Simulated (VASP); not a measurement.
Crystal: KI.

```
K I
1.0
     0.00000    3.70803    3.54429
     3.70803    0.00000    3.54429
     3.70803    3.70803    0.00000
K I
1 1
Direct
  0.00000 0.00000 0.00000
  0.50000 0.50000 0.50000
```

This cell differs from its parent crystal: biaxial xy strain +4.6%.

Program: VASP 6.6.1. Alike in all runs: task single point; potentials or basis VASP PAW PBE potentials, release 64 (K_sv, I); no spin polarisation; cell as given; cutoff (eV) 520.

Question: Order these runs on this cell by their band gap on the k mesh, lowest first.
A. level HSE06; k mesh 4 × 4 × 4; smearing gaussian 0.01 eV; grid for exact exchange (PRECFOCK) Normal; share of exact exchange 0.25; screening parameter 0.2079 1/Å
B. level r2SCAN; k mesh 6 × 6 × 6; smearing gaussian 0.01 eV
C. level PBE; k mesh 6 × 6 × 6; smearing fermi-dirac 0.02 eV

Answer: C (3.74 eV), B (4.37 eV), A (4.71 eV).

Caveats: spin-orbit coupling is left out, which moves the levels of the heavy elements.

Wall time of the runs with 2 atoms in the input: PBE single point, 36 s; r2SCAN single point, 3.6 min; HSE06 single point, 17 min. They ran on one MPI rank of AMD EPYC 7R43 (Zen 3). Launch command: `mpirun -np 1 vasp_std > vasp.out`. Each time covers all that its run computed. The hosts were shared with other jobs.
